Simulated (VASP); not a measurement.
Crystal: P.

```xyz
2
Lattice="-1.7067 2.4242 1.7202 1.7067 -2.4242 1.7202 1.7067 2.4242 -1.7202" Properties=species:S:1:pos:R:3 pbc="T T T"
P     0.0000    3.6363    0.0841
P     1.7067   -1.2121    1.6361
```

- Program: VASP 6.6.1
- Task: relaxation of cell and atoms
- Functional: PBEsol
- Potentials or basis: VASP PAW PBE potentials, release 64 (P)
- Cutoff: 600 eV
- k mesh: 18 × 18 × 18
- Occupations: gaussian, width 0.1 eV
- Spin: no spin polarisation

At the start: pressure 2.0 GPa; volume 14.23 Å³/atom.

Q: Where does the relaxation end?

A: Over 26 steps the energy falls by 4.7 meV/atom and the volume is 15.07 Å³/atom (+5.9 %); space group Imma (No. 74, to 0.1 Å) before and after.

Step by step:
```csv
step,energy change (eV),largest force (eV/Å),pressure (GPa),volume (Å³)
1,0.0000,0.0147,2.00,28.47
2,-0.0020,0.1151,-1.01,29.20
3,-0.0029,0.0674,0.01,28.94
4,-0.0033,0.0595,0.04,28.98
5,-0.0044,0.0416,0.21,29.12
6,-0.0052,0.0322,0.62,29.38
7,-0.0053,0.0335,0.61,29.40
8,-0.0056,0.0385,0.60,29.45
9,-0.0061,0.0513,0.58,29.56
10,-0.0066,0.0819,0.58,29.77
11,-0.0057,0.1917,0.57,30.19
12,-0.0067,0.0977,0.60,29.85
13,-0.0075,0.0761,0.43,29.90
14,-0.0088,0.0138,-0.08,30.05
15,-0.0089,0.0122,-0.30,30.11
16,-0.0091,0.0103,-0.19,30.09
17,-0.0092,0.0041,0.12,30.03
18,-0.0093,0.0070,0.09,30.04
19,-0.0093,0.0124,0.03,30.07
20,-0.0093,0.0110,0.01,30.09
21,-0.0093,0.0067,-0.05,30.13
22,-0.0093,0.0060,-0.04,30.14
23,-0.0093,0.0042,-0.09,30.16
24,-0.0093,0.0050,-0.11,30.15
25,-0.0093,0.0056,-0.09,30.14
26,-0.0093,0.0034,0.00,30.14
```

Final structure:
```
CELL_PARAMETERS angstrom
-1.70192 2.47468 1.78879
1.70192 -2.47468 1.78879
1.70192 2.47468 -1.78879
ATOMIC_POSITIONS crystal
P 0.78947 0.03947 0.75000
P 0.21053 0.96053 0.25000
```

Caveat: the PAW data sets were made with another functional, which shifts forces and pressure a little.

Run time: the PBEsol cell relaxation behind this (2 atoms in its input) took 33 min on one MPI rank of Intel Xeon Platinum 8488C (Sapphire Rapids). Launch command: `mpirun -np 1 vasp_std > vasp.out`. The host was shared with other jobs.
